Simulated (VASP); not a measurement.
# H7C16O in VASP: a series of runs, part 3 of 3

VASP 6.6.1.

## 4. Single point, PBE, collinear spin

INCAR reads:

```
SYSTEM = H7C16O
  ALGO = Normal
  EDIFF = 1E-7
  ENCUT = 520
  GGA = PE
  ISIF = 2
  ISMEAR = -1
  ISPIN = 2
  LASPH = .True.
  LCHARG = .True.
  LELF = .True.
  LORBIT = 11
  LREAL = Auto
  LVHAR = .True.
  LWAVE = .False.
  MAGMOM = 0 0 0 0 0 0 0 0 0 0 0 0 0 0 0 0 0 0 0 0.3 0 0 0 0
  NBANDS = 60
  NELM = 150
  PREC = Accurate
  SIGMA = 0.05
```

KPOINTS reads:

```
k-points
0
Gamma
  2 2 1
  0 0 0
```

POSCAR reads:

```
H7C16O
1.0
    5.0487420000      0.0000000000      0.0000000000
    2.5243710000      4.3723390000      0.0000000000
    0.0000000000      0.0000000000     15.7764260000
H C O
7 16 1
Direct
    0.1666721879      0.1666613682      0.0633857123
    0.6666779319      0.1666613682      0.0633857123
    0.1666715721      0.6666683439      0.0633857123
    0.6666575092      0.6666683439      0.0633857123
    0.5048818079     -0.0034535291      0.3667624087
   -0.0355073340      0.5179378818      0.3651397344
    0.3656583422      0.6676060571      0.4136234658
    0.1666721879      0.1666613682      0.1331099959
    0.6666779319      0.1666613682      0.1331099959
    0.1666715721      0.6666683439      0.1331099959
    0.6666575092      0.6666683439      0.1331099959
   -0.1666613682      0.3333227364      0.1657726535
    0.3333443758      0.3333227364      0.1657726535
   -0.1666619840      0.8333297121      0.1657726535
    0.3333437600      0.8333297121      0.1657726535
   -0.1605409415      0.3145456013      0.2619668105
    0.3308244427      0.3165353830      0.2659284175
   -0.1626388784      0.8312255751      0.2580432349
    0.3145261937      0.8401452861      0.2659981418
   -0.0026203897     -0.0170618060      0.2854765712
    0.4842809161     -0.0009148421      0.2890388482
   -0.0129249574      0.5008989468      0.2974564708
    0.4952318818      0.4994123283      0.2933363995
    0.5329894778      0.4801091590      0.3891755966
```

Potentials or basis: VASP PAW PBE potentials, release 64 (H, C, O).

Started as:

```bash
$ cat potpaw_PBE.64/H/POTCAR potpaw_PBE.64/C/POTCAR potpaw_PBE.64/O/POTCAR > POTCAR
$ mpirun -np 1 vasp_std > vasp.out
```

OUTCAR:

```text
SYSTEM = H7C16O
   EDIFF = 1E-7
   ENCUT = 520
   GGA = PE
   ISIF = 2
   ISMEAR = -1
   ISPIN = 2
   LASPH = .True.
   LORBIT = 11
   LREAL = Auto
   NELM = 150
   PREC = Accurate

 ion  position               nearest neighbor table
   1  0.167  0.167  0.063-   8 1.10
   2  0.667  0.167  0.063-   9 1.10
   3  0.167  0.667  0.063-  10 1.10
   4  0.667  0.667  0.063-  11 1.10
   5  0.505  0.997  0.367-  21 1.23
   6  0.964  0.518  0.365-  22 1.07
   7  0.366  0.668  0.414-  24 0.98
   8  0.167  0.167  0.133-   1 1.10  15 1.55  12 1.55  13 1.55
   9  0.667  0.167  0.133-   2 1.10  12 1.55  14 1.55  13 1.55
  10  0.167  0.667  0.133-   3 1.10  14 1.55  15 1.55  13 1.55
  11  0.667  0.667  0.133-   4 1.10  15 1.55  14 1.55  12 1.55
  12  0.833  0.333  0.166-  16 1.52   9 1.55   8 1.55  11 1.55
  13  0.333  0.333  0.166-   9 1.55   8 1.55  10 1.55  17 1.58
  14  0.833  0.833  0.166-  18 1.46   9 1.55  10 1.55  11 1.55
  15  0.333  0.833  0.166-  11 1.55   8 1.55  10 1.55  19 1.58
  16  0.839  0.315  0.262-  20 1.50  12 1.52  22 1.57  23 1.59
  17  0.331  0.317  0.266-  21 1.44  23 1.58  13 1.58  22 1.58
  18  0.837  0.831  0.258-  20 1.43  14 1.46  22 1.57  21 1.62
  19  0.315  0.840  0.266-  20 1.42  21 1.48  23 1.55  15 1.58
  20  0.997  0.983  0.285-  19 1.42  18 1.43  16 1.50
  21  0.484  0.999  0.289-   5 1.23  17 1.44  19 1.48  18 1.62
  22  0.987  0.501  0.297-   6 1.07  16 1.57  18 1.57  17 1.58
  23  0.495  0.499  0.293-  24 1.52  19 1.55  17 1.58  16 1.59
  24  0.533  0.480  0.389-   7 0.98  23 1.52

  LATTYP: Found a hexagonal cell.
 ALAT       =     5.0487421480
 C/A-ratio  =     3.1248230822

  Lattice vectors:

 A1 = (  -2.5243710000,  -4.3723390000,   0.0000000000)
 A2 = (   5.0487420000,   0.0000000000,   0.0000000000)
 A3 = (   0.0000000000,   0.0000000000,  15.7764260000)

Analysis of symmetry for initial positions (statically):
=====================================================================
 Subroutine PRICEL returns:
 Original cell was already a primitive cell.

 Routine SETGRP: Setting up the symmetry group for a
 hexagonal supercell.

 Subroutine GETGRP returns: Found  1 space group operations
 (whereof  1 operations were pure point group operations)
 out of a pool of 24 trial point group operations.

The static configuration has the point symmetry C_1 .

Analysis of symmetry for dynamics (positions and initial velocities):
=====================================================================
 Subroutine PRICEL returns:
 Original cell was already a primitive cell.

 Routine SETGRP: Setting up the symmetry group for a
 hexagonal supercell.

 Subroutine GETGRP returns: Found  1 space group operations
 (whereof  1 operations were pure point group operations)
 out of a pool of 24 trial point group operations.

The dynamic configuration has the point symmetry C_1 .

Analysis of structural, dynamic, and magnetic symmetry:
=====================================================================
 Subroutine PRICEL returns:
 Original cell was already a primitive cell.

 Routine SETGRP: Setting up the symmetry group for a
 hexagonal supercell.

 Subroutine GETGRP returns: Found  1 space group operations
 (whereof  1 operations were pure point group operations)
 out of a pool of 24 trial point group operations.

The overall configuration has the point symmetry C_1 .

 Subroutine INISYM returns: Found  1 space group operations
 (whereof  1 operations are pure point group operations),
[... 133 lines left out ...]
   EFERMI =   0.00;   METHOD = LEGACY
   ISMEAR =    -1;   SIGMA  =   0.05  broadening in eV -4-tet -1-fermi 0-gaus
   EFERMI_NEDOS =   21; number of points for ismear=-14 and -15
   IALGO  =     38    algorithm
   IMIX   =      4    mixing-type and parameters
     AMIX     =   0.40;   BMIX     =  1.00
     AMIX_MAG =   1.60;   BMIX_MAG =  1.00
  volume/ion in A,a.u.               =      14.51        97.92
  Fermi-wavevector in a.u.,A,eV,Ry     =   0.989927  1.870691 13.333105  0.979956
  Thomas-Fermi vector in A             =   2.121561
   LORBIT       =     11    0 simple, 1 ext, 2 COOP (PROOUT), +10 PAW based schemes
   GGA     = PE    functional components
   LHFCALC =     F    Hartree Fock is set to
   AEXX    =    0.0000 exact exchange contribution
   IVDW    =     0    specifies the selected vdW correction
   LEPSILON=     F    determine dielectric tensor
   LRPA    =     F    only Hartree local field effects (RPA)
 spin polarized calculation
  energy-cutoff  :      520.00
  volume of cell :      348.26
 maximum number of plane-waves:      9407
 NGX is ok and might be reduce to    40

 number of electron      77.0000003 magnetization       1.0000156

 Free energy of the ion-electron system (eV)
  ---------------------------------------------------
  ext. energy  EPLUGINS =         0.00000000
  ---------------------------------------------------
  free energy    TOTEN  =      -174.31708481 eV

  energy without entropy =     -174.31708126  energy(sigma->0) =     -174.31708303

 E-fermi :   0.3899     XC(G=0):  -5.3555

 val. band max:       -0.2130699908   @ k =   0.5000   0.5000   0.0000
 cond. band min:       0.9614009636   @ k =   0.0000   0.0000   0.0000
 fundamental gap:      1.1744709545
 Fermi energy:         0.3899284304

 spin component 1

 k-point     1 :       0.0000    0.0000    0.0000
  band No.  band energies     occupation
      1     -21.0606      1.00000
      2     -20.1136      1.00000
      3     -17.3406      1.00000
      4     -15.4679      1.00000
      5     -15.2720      1.00000
      6     -15.1671      1.00000
[... 201 lines left out ...]
     49       6.7722      0.00000
     50       7.2334      0.00000
 Fermi energy:         0.3899284304

 spin component 2

 k-point     1 :       0.0000    0.0000    0.0000
  band No.  band energies     occupation
      1     -21.0123      1.00000
      2     -20.0534      1.00000
      3     -17.2496      1.00000
      4     -15.3893      1.00000
      5     -15.2013      1.00000
      6     -15.0651      1.00000
[... 201 lines left out ...]
     49       6.8863      0.00000
     50       7.2795      0.00000
 [bands above 50 left out]

------------------------ aborting loop because EDIFF is reached ----------------------------------------

  FORCE on cell =-STRESS in cart. coord.  units (eV):
  Direction    XX          YY          ZZ          XY          YZ          ZX
  --------------------------------------------------------------------------------------
  -------------------------------------------------------------------------------------
  Total        4.8332720      4.0327847      1.5448508      0.5958863      0.7989377      2.6998749
  in kB       22.2354636     18.5528223      7.1070850      2.7413745      3.6755123     12.4207723
  external PRESSURE =      15.9651236 kB  Pullay stress =       0.0000000 kB

 VOLUME and BASIS-vectors are now :
 -----------------------------------------------------------------------------
  energy-cutoff  :      520.00
  volume of cell :      348.26
      direct lattice vectors                 reciprocal lattice vectors
     5.048742000  0.000000000  0.000000000     0.198069143 -0.114355268  0.000000000
     2.524371000  4.372339000  0.000000000     0.000000000  0.228710537  0.000000000
     0.000000000  0.000000000 15.776426000     0.000000000  0.000000000  0.063385712

 POSITION                                       TOTAL-FORCE (eV/Angst)
 -----------------------------------------------------------------------------------
      1.26220      0.72870      1.00000        -0.021478     -0.041373     -0.215319
      3.78660      0.72870      1.00000        -0.034607     -0.009149     -0.174279
      2.52440      2.91490      1.00000         0.007453     -0.036809     -0.195829
      5.04870      2.91490      1.00000        -0.057348     -0.010068     -0.160135
      5.06467      4.35724      5.78620        -0.187608     -0.026556     -2.437864
      6.17694      2.26460      5.76060         0.143316     -0.083069      0.717092
[... 16 lines left out ...]
      3.76100      2.18360      4.62780        -0.080700     -1.880143      2.110622
      3.90290      2.09920      6.13980        -0.427003      0.226079     -1.127036
 -----------------------------------------------------------------------------------
    total drift:                                0.007695      0.004543     -0.061805

  FREE ENERGIE OF THE ION-ELECTRON SYSTEM (eV)
  ---------------------------------------------------
  free  energy   TOTEN  =      -174.3170848055 eV

  energy  without entropy=     -174.3170812553  energy(sigma->0) =     -174.31708303

 total charge

# of ion       s       p       d       tot
------------------------------------------
    1        0.651   0.044   0.000   0.695
    2        0.651   0.043   0.000   0.695
    3        0.651   0.044   0.000   0.695
    4        0.650   0.044   0.000   0.693
    5        0.564   0.026   0.000   0.590
    6        0.662   0.052   0.000   0.714
[... 16 lines left out ...]
   23        0.821   1.609   0.000   2.430
   24        1.566   3.528   0.000   5.094
--------------------------------------------------
tot         19.335  31.912   0.000  51.247

 magnetization (x)

# of ion       s       p       d       tot
------------------------------------------
    1        0.002  -0.000   0.000   0.002
    2        0.002  -0.000   0.000   0.002
    3        0.002  -0.000   0.000   0.002
    4        0.005   0.000   0.000   0.005
    5       -0.001   0.000   0.000  -0.001
    6       -0.001   0.000   0.000  -0.000
[... 16 lines left out ...]
   23        0.004   0.013   0.000   0.017
   24        0.001   0.013   0.000   0.013
--------------------------------------------------
tot          0.068   0.491   0.000   0.559
```

Run time: 4.9 min. Hardware: 1 thread of AMD EPYC 9R45 (Zen 5), shared host; peak memory 0.6 GiB.

Results:

- Free energy: -174.3171 eV
- Largest force: 5.777 eV/Å
- Band gap on the k mesh: 1.17 eV (least direct gap 1.27 eV)
- Net moment: 1.00 μB per cell
- Site moments: H +0.00, +0.01, -0.00 (each value once); C -0.00, +0.01, +0.03, +0.00, +0.05, -0.01, +0.40, +0.02 (each value once); O +0.01 μB
- Valence electrons inside the program's atomic spheres: H 0.69, 0.59, 0.71, 0.74 (each value once); C 2.59, 2.60, 2.58, 2.55, 2.62, 2.63, 2.65, 2.57, 2.43 (each value once); O 5.09

Forces in eV/Å, atoms in the order of the input:
```
H   -0.021 -0.041 -0.215
H   -0.035 -0.009 -0.174
H    0.007 -0.037 -0.196
H   -0.057 -0.010 -0.160
H   -0.188 -0.027 -2.438
H    0.143 -0.083  0.717
H   -0.065 -0.120 -0.201
C    0.074  0.004  0.865
C   -0.059  0.086  0.925
C    0.115 -0.125  0.910
C   -0.046 -0.019  1.360
C   -0.021 -0.293 -1.856
C   -0.477 -0.068 -0.725
C    0.014 -0.418 -3.430
C   -0.581 -0.107 -1.670
C   -0.704  2.857  1.500
C    0.333  4.266 -0.998
C   -3.555 -1.504  3.001
C    1.941 -3.052 -1.604
C    0.114  2.805  0.938
C    2.604 -1.161  5.024
C    0.972 -1.290 -2.555
C   -0.081 -1.880  2.111
O   -0.427  0.226 -1.127
```

Caveat: the k points lie up to 0.72 Å⁻¹ apart; there is no dipole correction, which matters where the two faces differ.

## 5. Single point, PBE, collinear spin

INCAR reads:

```
SYSTEM = H7C16O
PREC = Accurate
ENCUT = 520
EDIFF = 1E-7
ISMEAR = -1
SIGMA = 0.05
LREAL = Auto
LASPH = .True.
NELM = 150
ALGO = Normal
ISIF = 2
LWAVE = .False.
LCHARG = .False.
ISPIN = 2
MAGMOM = 0 0 0 0 0 0 0 0 0 0 0 0 0 0 0 0 0 0 0 0.3 0 0 0 0
LORBIT = 11
GGA = PE
NBANDS = 60
```

KPOINTS reads:

```
regular mesh
0
Gamma
  2 2 1
  0 0 0
```

POSCAR reads:

```
H7C16O
1.0
    5.0487420000      0.0000000000      0.0000000000
    2.5243710000      4.3723390000      0.0000000000
    0.0000000000      0.0000000000     15.7764260000
H C O
7 16 1
Direct
    0.1666721879      0.1666613682      0.0633857123
    0.6666779319      0.1666613682      0.0633857123
    0.1666715721      0.6666683439      0.0633857123
    0.6666575092      0.6666683439      0.0633857123
    0.4615112387      0.0796827510      0.3779499869
   -0.0026261902      0.5628566312      0.3682392958
    0.3165589900      0.7157724961      0.4050093475
    0.1666721879      0.1666613682      0.1331099959
    0.6666779319      0.1666613682      0.1331099959
    0.1666715721      0.6666683439      0.1331099959
    0.6666575092      0.6666683439      0.1331099959
   -0.1666613682      0.3333227364      0.1657726535
    0.3333443758      0.3333227364      0.1657726535
   -0.1666619840      0.8333297121      0.1657726535
    0.3333437600      0.8333297121      0.1657726535
   -0.1507576770      0.3346721286      0.2707393931
    0.3332814509      0.3345577733      0.2696301431
   -0.1554163197      0.8397564782      0.2676588474
    0.3261212408      0.8617584318      0.2722606502
    0.0046674668      0.0085309030      0.2917200638
    0.4971546014      0.0218647273      0.3037570106
    0.0152162838      0.5045125732      0.3014370935
    0.4936713549      0.5250736505      0.2935709266
    0.5035433340      0.5339704904      0.3867606009
```

Started as:

```bash
$ cat potpaw_PBE.64/H/POTCAR potpaw_PBE.64/C/POTCAR potpaw_PBE.64/O/POTCAR > POTCAR
$ mpirun -np 1 vasp_std > vasp.out
```

It took 4.6 min on 1 thread of AMD EPYC 9R45 (Zen 5), shared host; peak memory 0.59 GiB.

The run converged. Its results:

| Property | Result |
| --- | --- |
| Free energy | -174.1919 eV |
| Largest force | 4.159 eV/Å |
| Band gap on the k mesh | 0.94 eV (least direct gap 1.19 eV) |
| Net moment | 1.00 μB per cell |
| Site moments | H +0.00, +0.01, -0.00 (each value once); C -0.00, +0.01, +0.05, +0.00, +0.04, +0.06, -0.01, +0.37, +0.02 (each value once); O +0.02 μB |
| Valence electrons inside the program's atomic spheres | H 0.69, 0.60, 0.70, 0.75 (each value once); C 2.59, 2.52, 2.53, 2.51, 2.60, 2.55, 2.63, 2.47 (each value once); O 5.13 |

Forces on the atoms (eV/Å):
```
H    0.000  0.029 -0.284
H    0.047  0.054 -0.207
H    0.068  0.035 -0.202
H   -0.014  0.011 -0.240
H    0.401 -1.400 -1.971
H   -0.331 -1.123  0.738
H   -0.073  0.080  0.044
C    0.010 -0.034  1.210
C   -0.038  0.017  1.828
C    0.014 -0.038  1.934
C   -0.007  0.002  1.885
C    0.820  0.187 -0.524
C   -0.212 -0.096  0.035
C    0.026  0.273 -0.432
C    0.562  1.104 -0.736
C   -1.873  2.102 -1.119
C    2.217  2.312 -2.653
C   -1.446  0.292 -0.040
C    0.717 -2.335 -2.640
C   -0.883  0.405  0.254
C    0.711 -0.804  0.829
C   -1.369  1.488 -1.208
C    0.731 -1.800  3.041
O   -0.079 -0.760  0.458
```

Levels at points of the mesh, in eV from the valence-band top:
Spin up:
```tsv
k point	band 37	band 38	band 39	band 40	band 41	band 42
(0.00, 0.00, 0.00)	-0.88	-0.77	-0.26	2.65	3.29	4.55
(0.50, 0.00, 0.00)	-2.33	-1.89	-0.19	3.99	4.03	4.64
(0.50, 0.50, 0.00)	-2.45	-2.08	0.00	3.97	4.04	4.52
(0.00, 0.50, 0.00)	-2.59	-1.79	-0.22	3.97	4.03	4.50
```
Spin down:
```
           k point  band 36  band 37  band 38  band 39  band 40  band 41
(0.00, 0.00, 0.00)    -1.68    -0.82    -0.69     0.94     2.77     3.39
(0.50, 0.00, 0.00)    -2.53    -2.28    -1.85     1.25     4.05     4.09
(0.50, 0.50, 0.00)    -2.52    -2.41    -2.01     1.30     4.05     4.10
(0.00, 0.50, 0.00)    -2.64    -2.54    -1.75     1.25     4.03     4.09
```

Caveat: the k points lie up to 0.72 Å⁻¹ apart; there is no dipole correction, which matters where the two faces differ.

## 6. Summary

```tsv
spin	cell	gap on the mesh (eV)	moment (μB)	largest force (eV/Å)
collinear, ferromagnetic start	as given, atomic positions A	1.26	1.00	1.30
collinear	as given, atomic positions B	1.07	1.00	4.34
collinear	as given, atomic positions C	1.17	1.00	5.78
collinear	as given, atomic positions D	0.94	1.00	4.16
```

Alike in all rows: task single point; level PBE; potentials or basis VASP PAW PBE potentials, release 64 (H, C, O); k mesh 2 × 2 × 1; cutoff (eV) 520; smearing fermi-dirac 0.05 eV.

Caveats: all runs use coarse meshes; there is no dipole correction, which matters where the two faces differ.

Total energies depend on the potentials used, so only differences within one code and one set of settings carry meaning.
